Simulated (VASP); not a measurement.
# Na4Li2Hg (I4/mmm) in VASP: single point with PBE

Aim: the single point of Na4Li2Hg with PBE.

Everything below comes from runs of VASP 6.6.1. Logs are shortened: lines on timing, memory, paths and dates and some standing lists are left out, and cuts for length are marked.

## 1. The cell of the first run

Symmetry: I4/mmm, No. 139, tetragonal system. The conventional cell has a = 4.258 Å, b = 4.258 Å, c = 13.887 Å, α = 90.00°, β = 90.00°, γ = 90.00°. Within 2.8 Å of Na (site symmetry mmm) lie 2 Hg at 2.13 Å. Within 2.8 Å of Na (site symmetry 4mm) lie 1 Hg at 2.13 Å and 1 Li at 2.78 Å. Within 3.7 Å of Li (site symmetry 4mm) lie 9 Na at 2.78 to 3.01 Å and 4 Hg at 3.63 Å. Within 2.8 Å of Hg (site symmetry 4/mmm) lie 6 Na at 2.13 Å.

## 2. Single point, PBE

Contents of INCAR:

```
ALGO     = Normal         # electronic algorithm
EDIFF    = 1E-6           # SCF threshold, eV
ENCUT    = 750            # plane-wave cutoff, eV
GGA      = PE             # functional
GGA_COMPAT= False        
ISIF     = 2              # what is computed and relaxed
ISMEAR   = 0              # smearing method
LASPH    = True           # aspherical terms in the spheres
LCHARG   = False          # write CHGCAR
LREAL    = False          # projectors in reciprocal space
LWAVE    = False          # write WAVECAR
NBANDS   = 32             # bands
NELM     = 120            # most SCF steps
PREC     = Accurate       # precision mode
SIGMA    = 0.1            # smearing width, eV
```

Contents of KPOINTS:

```
k-points
0
Gamma
  6 6 6
```

Contents of POSCAR:

```
Na4Li2Hg
1.0
   -2.1290425427      2.1290425427      6.9436603037
    2.1290425427     -2.1290425427      6.9436603037
    2.1290425427      2.1290425427     -6.9436603037
Na Li Hg
4 2 1
Direct
    0.5000000000      0.0000000000      0.5000000000
    0.0000000000      0.5000000000      0.5000000000
    0.1533100000      0.1533100000      0.0000000000
    0.8466900000      0.8466900000      0.0000000000
    0.3537700000      0.3537700000      0.0000000000
    0.6462300000      0.6462300000      0.0000000000
    0.0000000000      0.0000000000      0.0000000000
```

Potentials or basis: VASP PAW PBE potentials, release 64 (Na_pv, Li_sv, Hg).

Started as:

```bash
$ cat potpaw_PBE.64/Na_pv/POTCAR potpaw_PBE.64/Li_sv/POTCAR potpaw_PBE.64/Hg/POTCAR > POTCAR
$ mpirun -np 1 vasp_std > vasp.out
```

OUTCAR:

```text
EDIFF = 1E-6
   ENCUT = 750
   GGA = PE
   ISIF = 2
   ISMEAR = 0
   LASPH = True
   LREAL = False
   NELM = 120
   PREC = Accurate

 ion  position               nearest neighbor table
   1  0.500  0.000  0.500-   7 2.13   7 2.13
   2  0.000  0.500  0.500-   7 2.13   7 2.13
   3  0.153  0.153  0.000-   7 2.13
   4  0.847  0.847  0.000-   7 2.13
   5  0.354  0.354  0.000-
   6  0.646  0.646  0.000-
   7  0.000  0.000  0.000-   1 2.13   2 2.13   2 2.13   1 2.13   3 2.13   4 2.13

  LATTYP: Found a body centered tetragonal cell.
 ALAT       =     4.2580850854
 C/A-ratio  =     3.2614004485

  Lattice vectors:

 A1 = (  -2.1290425427,   2.1290425427,   6.9436603037)
 A2 = (   2.1290425427,  -2.1290425427,   6.9436603037)
 A3 = (   2.1290425427,   2.1290425427,  -6.9436603037)

Analysis of symmetry for initial positions (statically):
=====================================================================
 Subroutine PRICEL returns:
 Original cell was already a primitive cell.

 Routine SETGRP: Setting up the symmetry group for a
 body centered tetragonal supercell.

 Subroutine GETGRP returns: Found 16 space group operations
 (whereof 16 operations were pure point group operations)
 out of a pool of 16 trial point group operations.

The static configuration has the point symmetry D_4h.

Analysis of symmetry for dynamics (positions and initial velocities):
=====================================================================
 Subroutine PRICEL returns:
 Original cell was already a primitive cell.

 Routine SETGRP: Setting up the symmetry group for a
 body centered tetragonal supercell.

 Subroutine GETGRP returns: Found 16 space group operations
 (whereof 16 operations were pure point group operations)
 out of a pool of 16 trial point group operations.

The dynamic configuration has the point symmetry D_4h.

 Subroutine INISYM returns: Found 16 space group operations
 (whereof 16 operations are pure point group operations),
 and found     1 'primitive' translations

----------------------------------------------------------------------------------------

                                     Primitive cell

  volume of cell :     125.8975

  direct lattice vectors                    reciprocal lattice vectors
[... 100 lines left out ...]
   NSW    =      0    number of steps for IOM
   IBRION =     -1    ionic relax: 0-MD 1-quasi-New 2-CG
   NFREE  =      0    steps in history (QN), initial steepest desc. (CG)
   ISIF   =      2    stress and relaxation
   ISYM   =      2    0-nonsym 1-usesym 2-fastsym
   POTIM  = 0.5000    time-step for ionic-motion
   TEBEG  =    0.0;   TEEND  =   0.0 temperature during run
   PSTRESS=    0.0 pullay stress
   NELECT =      46.0000    total number of electrons
   NUPDOWN=      -1.0000    fix difference up-down
   EMIN   =  10.00;   EMAX   =-10.00  energy-range for DOS
   EFERMI =   0.00;   METHOD = LEGACY
   ISMEAR =     0;   SIGMA  =   0.10  broadening in eV -4-tet -1-fermi 0-gaus
   EFERMI_NEDOS =   21; number of points for ismear=-14 and -15
   IALGO  =     38    algorithm
   IMIX   =      4    mixing-type and parameters
     AMIX     =   0.40;   BMIX     =  1.00
     AMIX_MAG =   1.60;   BMIX_MAG =  1.00
  volume/ion in A,a.u.               =      17.99       121.37
  Fermi-wavevector in a.u.,A,eV,Ry     =   1.170366  2.211671 18.636672  1.369757
  Thomas-Fermi vector in A             =   2.306826
   LORBIT       =      0    0 simple, 1 ext, 2 COOP (PROOUT), +10 PAW based schemes
   GGA     = PE    functional components
   LHFCALC =     F    Hartree Fock is set to
   AEXX    =    0.0000 exact exchange contribution
   IVDW    =     0    specifies the selected vdW correction
   LEPSILON=     F    determine dielectric tensor
   LRPA    =     F    only Hartree local field effects (RPA)
 non-spin polarized calculation
 Gauss-broadening in eV      SIGMA  =   0.10
  energy-cutoff  :      750.00
  volume of cell :      125.90
 maximum number of plane-waves:      5911
 NGX is ok and might be reduce to    70

 number of electron      45.9999998 magnetization

 Free energy of the ion-electron system (eV)
  ---------------------------------------------------
  ext. energy  EPLUGINS =         0.00000000
  ---------------------------------------------------
  free energy    TOTEN  =         2.55412040 eV

  energy without entropy =        2.56614375  energy(sigma->0) =        2.56013208

 E-fermi :   3.2168     XC(G=0):  -8.7182

 val. band max:        3.2046063006   @ k =   0.3333   0.3333   0.1667
 cond. band min:       3.2825728473   @ k =   0.1667   0.1667   0.0000
 fundamental gap:      0.0779665467
 Fermi energy:         3.2168437591

 k-point     1 :       0.0000    0.0000    0.0000
  band No.  band energies     occupation
      1     -44.1936      2.00000
      2     -44.1934      2.00000
      3     -22.5220      2.00000
      4     -22.5220      2.00000
      5     -22.1868      2.00000
      6     -22.1175      2.00000
[... 829 lines left out ...]
     31       8.9088      0.00000
     32       9.2140      0.00000

 [... further k-points ...]

------------------------ aborting loop because EDIFF is reached ----------------------------------------

  FORCE on cell =-STRESS in cart. coord.  units (eV):
  Direction    XX          YY          ZZ          XY          YZ          ZX
  --------------------------------------------------------------------------------------
  -------------------------------------------------------------------------------------
  Total       33.2870899     33.2870899     33.8960991      0.0000000      0.0000000      0.0000000
  in kB      423.6129948    423.6129948    431.3632732      0.0000000      0.0000000      0.0000000
  external PRESSURE =     426.1964209 kB  Pullay stress =       0.0000000 kB

 VOLUME and BASIS-vectors are now :
 -----------------------------------------------------------------------------
  energy-cutoff  :      750.00
  volume of cell :      125.90
      direct lattice vectors                 reciprocal lattice vectors
    -2.129042543  2.129042543  6.943660304     0.000000000  0.234847350  0.072008131
     2.129042543 -2.129042543  6.943660304     0.234847350  0.000000000  0.072008131
     2.129042543  2.129042543 -6.943660304     0.234847350  0.234847350  0.000000000

 POSITION                                       TOTAL-FORCE (eV/Angst)
 -----------------------------------------------------------------------------------
      0.00000      2.12904      0.00000         0.000000      0.000000     -0.000000
      2.12904      0.00000      0.00000         0.000000      0.000000     -0.000000
      0.00000      0.00000      2.12907        -0.000000     -0.000000      6.949531
      0.00000      0.00000     11.75826         0.000000      0.000000     -6.949531
      0.00000      0.00000      4.91292         0.000000      0.000000     -0.260560
      0.00000      0.00000      8.97440         0.000000      0.000000      0.260560
      0.00000      0.00000      0.00000         0.000000      0.000000     -0.000000
 -----------------------------------------------------------------------------------
    total drift:                               -0.000000     -0.000000      0.000000

  FREE ENERGIE OF THE ION-ELECTRON SYSTEM (eV)
  ---------------------------------------------------
  free  energy   TOTEN  =         2.5541204039 eV

  energy  without entropy=        2.5661437495  energy(sigma->0) =        2.56013208
```

OSZICAR:

```text
N       E                     dE             d eps       ncg     rms          rms(c)
DAV:   1     0.560237233042E+03    0.56024E+03   -0.28422E+04  1936   0.215E+03
DAV:   2     0.443968668790E+02   -0.51584E+03   -0.50093E+03  1920   0.580E+02
DAV:   3     0.640752498832E+01   -0.37989E+02   -0.37298E+02  2824   0.155E+02
DAV:   4     0.275580498479E+01   -0.36517E+01   -0.35342E+01  3184   0.318E+01
DAV:   5     0.230649631245E+01   -0.44931E+00   -0.44926E+00  2632   0.675E+00    0.535E+00
DAV:   6     0.247761471675E+01    0.17112E+00   -0.24932E-01  2512   0.401E+00    0.325E+00
DAV:   7     0.255095772119E+01    0.73343E-01   -0.86813E-02  2480   0.248E+00    0.550E-01
DAV:   8     0.255415879064E+01    0.32011E-02   -0.13684E-02  2464   0.156E+00    0.848E-02
DAV:   9     0.255411320021E+01   -0.45590E-04   -0.96684E-04  2384   0.312E-01    0.402E-02
DAV:  10     0.255412281540E+01    0.96152E-05   -0.90795E-05  2968   0.884E-02    0.792E-03
DAV:  11     0.255412038169E+01   -0.24337E-05   -0.11227E-05  2392   0.389E-02    0.311E-03
DAV:  12     0.255412040393E+01    0.22244E-07   -0.41200E-07  1248   0.667E-03
   1 F= 0.25541204E+01 E0= 0.25601321E+01  d E =-.120233E-01
```

Wall time 6.4 min (1 thread of Intel Xeon (Emerald Rapids), shared host); peak memory 0.78 GiB.

What came out:

```
Free energy            : 2.5541 eV
Pressure               : 42.6 GPa
Largest force          : 6.950 eV/Å
Band gap on the k mesh : zero (bands 23 and 24 overlap by 1.48 eV)
```

Forces on the atoms (eV/Å):
```
Na   0.000  0.000  0.000
Na   0.000  0.000  0.000
Na   0.000  0.000  6.950
Na   0.000  0.000 -6.950
Li   0.000  0.000 -0.261
Li   0.000  0.000  0.261
Hg   0.000  0.000  0.000
```

Caveat: the cell stands under pressure; spin-orbit coupling is left out, which moves the levels of the heavy elements; forces of over 1 eV/Å act on the atoms, so gaps and moduli don't describe the material at rest.

The gap in the log of VASP goes by the Fermi energy; the results here count the filled bands.